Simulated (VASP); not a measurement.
Write the native input for VASP 6.6.1 that does the following.

| Quantity | Value |
| --- | --- |
| Task | relaxation of cell and atoms |
| Functional | LDA |
| Potentials or basis | VASP PAW LDA potentials, release 64 (In_d, As) |
| Cutoff | 600 eV |
| k mesh | 12 × 12 × 12 |
| Occupations | gaussian, width 0.1 eV |
| Spin | no spin polarisation |
| Dipole correction | no |
| Further INCAR settings | ALGO = Normal; EDIFF = 1e-07; IBRION = 2; EDIFFG = -0.002; NSW = 100; ISIF = 3 |

The structure of InAs lies in POSCAR:

```
InAs
1.0
    0.0000000000      3.0535616600      3.0535616600
    3.0535616600      0.0000000000      3.0535616600
    3.0535616600      3.0535616600      0.0000000000
In As
1 1
Direct
    0.2500000000      0.2500000000      0.2500000000
    0.0000000000      0.0000000000      0.0000000000
```

The input as run:

INCAR

```
SYSTEM = InAs
PREC = Accurate
ENCUT = 600
EDIFF = 1E-7
ISMEAR = 0
SIGMA = 0.1
LREAL = .False.
LASPH = .True.
NELM = 60
ALGO = Normal
ISIF = 3
LWAVE = .False.
LCHARG = .False.
GGA = CA
IBRION = 2
NSW = 100
EDIFFG = -0.002
```

KPOINTS

```
regular mesh
0
Gamma
  12 12 12
  0 0 0
```

Potentials or basis: VASP PAW LDA potentials, release 64 (In_d, As).

The run is started by

```bash
$ cat potpaw_LDA.64/In_d/POTCAR potpaw_LDA.64/As/POTCAR > POTCAR
$ mpirun -np 1 vasp_std > vasp.out
```

It gave:

| Quantity | Value |
| --- | --- |
| Relaxed volume | 27.44 Å³/atom |
| Relaxed cell | a = 4.265 Å, b = 4.265 Å, c = 4.265 Å, α = 60.00°, β = 60.00°, γ = 60.00° |
| Space group after relaxing (to 0.1 Å) | F-43m (No. 216) |
| Energy gained by relaxing | 6.9 meV/atom |
| Ionic steps | 6 |
| Pressure after relaxing | 0.0 GPa |
| Band gap on the k mesh | zero (filled and empty bands touch) |

Caveat: semilocal functionals underestimate gaps, and a narrow one can read as zero; spin-orbit coupling is left out, which moves the levels of the heavy elements.

Wall time 2.8 min on 1 thread of Intel(R) Xeon(R) Platinum 8124M CPU @ 3.00GHz (Skylake/Cascade Lake), on a shared host, peak memory 0.24 GiB.
